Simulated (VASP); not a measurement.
**PbO: single point with r2SCAN**

The system is PbO.

```xyz
4
Lattice="3.9306 0.0000 0.0000 0.0000 3.9306 0.0000 0.0000 0.0000 5.1021" Properties=species:S:1:pos:R:3 pbc="T T T"
Pb    0.0000    1.9653    1.2027
Pb    1.9653    0.0000    3.8994
O     0.0000    0.0000    0.0000
O     1.9653    1.9653    0.0000
```

This cell differs from its parent crystal: epitaxial xy strain -1.2%.

```json
{
 "Program": "VASP 6.6.1",
 "Task": "single point",
 "Functional": "r2SCAN",
 "Potentials or basis": "VASP PAW PBE potentials, release 64 (Pb_d, O)",
 "Cutoff": "520 eV",
 "k mesh": "6 × 6 × 6",
 "Occupations": "gaussian, width 0.01 eV",
 "Spin": "no spin polarisation"
}
```

The pressure is 2.8 GPa and the largest force is 0.101 eV/Å. The band gap on the k mesh is 1.45 eV (least direct gap 2.66 eV).

Forces on the atoms (eV/Å):
```
Pb   0.000  0.000  0.101
Pb   0.000  0.000 -0.101
O    0.000  0.000  0.000
O    0.000  0.000  0.000
```

Stress tensor (GPa, compression positive):
```
3.36 0.00 0.00
0.00 3.36 0.00
0.00 0.00 1.65
```

Levels at points of the mesh, in eV from the valence-band top:
```
           k point  band 17  band 18  band 19  band 20  band 21  band 22  band 23  band 24
(0.00, 0.00, 0.00)    -1.97    -1.85    -1.85     0.00     2.77     5.73     6.07     6.07
(0.50, 0.00, 0.00)    -3.25    -3.25    -1.90    -1.90     3.64     3.64     7.02     7.02
(0.50, 0.50, 0.00)    -1.92    -1.92    -1.21    -1.21     1.45     1.45     5.54     5.54
(0.00, 0.00, 0.50)    -2.00    -1.88    -1.88    -1.27     2.42     4.39     4.39     4.65
(0.50, 0.00, 0.50)    -3.22    -3.22    -1.23    -1.23     3.27     3.27     6.83     6.83
(0.50, 0.50, 0.50)    -2.44    -2.44    -1.22    -1.22     3.67     3.67     5.01     5.01
```

Wall time 4.3 min on 1 thread of Intel(R) Xeon(R) Platinum 8259CL CPU @ 2.50GHz (Skylake/Cascade Lake) (shared host), peak memory 0.24 GiB.

Caveat: the cell differs from its parent crystal (epitaxial xy strain -1.2%); the PAW data sets were made with another functional, which shifts forces and pressure a little; spin-orbit coupling is left out, which moves the levels of the heavy elements. A k mesh can miss the band edges.
